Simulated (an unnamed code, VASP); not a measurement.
**Tl: VASP beside the unnamed code**

```
CELL_PARAMETERS angstrom
0.00000 3.52432 3.52432
3.52432 0.00000 3.52432
3.52432 3.52432 0.00000
ATOMIC_POSITIONS crystal
Tl 0.50000 0.50000 0.50000
Tl 0.75000 0.75000 0.75000
```

Alike in both runs: functional PBE; k mesh 4 × 4 × 4; occupations gaussian, width 0.1 eV; no spin polarisation.

The unnamed code relaxed the structure, and its values are those at the end. VASP's run is a single point on that final structure, the one shown.

|  | VASP | unnamed code |
| --- | --- | --- |
| version | VASP 6.6.1 | unnamed code |
| potentials or method | VASP PAW PBE potentials, release 64 (Tl_d) | scalar-relativistic, plane waves, PAW |
| plane-wave cutoff (eV) | 520 | 420 |
| valence electrons in the cell | 26 | 26 |

```tsv
	VASP	unnamed code	unnamed code less VASP
gap on the k mesh at the Fermi level (eV)	none	none	-
pressure (GPa)	0.1	0.1	+0.04
```

A gap of «none» marks a metal or a gap that the smearing closes. With one functional, cell and mesh, what is left measures potentials, basis and numerics.

The k mesh is coarse, so the values compare programs but aren't converged. Spin-orbit coupling is off throughout.
